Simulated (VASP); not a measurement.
Wanted: the native input for a VASP 6.6.1 run.

```
Task                   : single point
Functional             : PBE
Potentials or basis    : VASP PAW PBE potentials, release 64 (Ti_sv, Al)
Cutoff                 : 400 eV
k mesh                 : 6 × 6 × 1
Occupations            : gaussian, width 0.1 eV
Spin                   : no spin polarisation
Dipole correction      : yes
Further INCAR settings : ALGO = Normal; EDIFF = 1e-06; NBANDS = 20; NELMDL = -8
```

The structure of TiAl4 lies in POSCAR:

```
TiAl4
1.0
    4.2863973500      0.0000000000      0.0000000000
   -2.1431986700      3.7121289900      0.0000000000
    0.0000000000      0.0000000000     19.0000000000
Ti Al
1 4
Direct
    0.0000000000      0.0000000000      0.5000000000
    0.3333333300      0.6666666700      0.3835613600
    0.6666666700      0.3333333300      0.3835613600
    0.3333333300      0.6666666700      0.6164386400
    0.6666666700      0.3333333300      0.6164386400
```

The cell was generated, and may not be a known phase.

These files were run (other wordings do the same):

INCAR

```
SYSTEM = TiAl4
PREC     = Accurate       ! precision mode
ENCUT    = 400            ! plane-wave cutoff, eV
EDIFF    = 1E-6           ! SCF threshold, eV
ISMEAR   = 0              ! smearing method
SIGMA    = 0.1            ! smearing width, eV
LREAL    = .FALSE.        ! projectors in reciprocal space
LASPH    = .TRUE.         ! aspherical terms in the spheres
NELM     = 120            ! most SCF steps
ALGO     = Normal         ! electronic algorithm
ISIF     = 2              ! what is computed and relaxed
LWAVE    = .FALSE.        ! write WAVECAR
LCHARG   = .FALSE.        ! write CHGCAR
LDIPOL   = .TRUE.       
IDIPOL   = 3            
DIPOL    = 0.5 0.5 0.500
GGA      = PE             ! functional
NBANDS   = 20             ! bands
GGA_COMPAT= .FALSE.      
NELMDL   = -8
```

KPOINTS

```
Automatic mesh
0
G
  6 6 1
  0 0 0
```

Potentials or basis: VASP PAW PBE potentials, release 64 (Ti_sv, Al).

Command:

```console
$ cat potpaw_PBE.64/Ti_sv/POTCAR potpaw_PBE.64/Al/POTCAR > POTCAR
$ mpirun -np 1 vasp_std > vasp.out
```

It gave:

```json
{
  "Largest force": "0.910 eV/Å",
  "Band gap on the k mesh": "zero (bands 12 and 13 overlap by 0.34 eV)"
}
```

Run time: 52 s on 1 thread of Intel(R) Xeon(R) Processor (Emerald Rapids), on a shared host, peak memory 0.29 GiB.
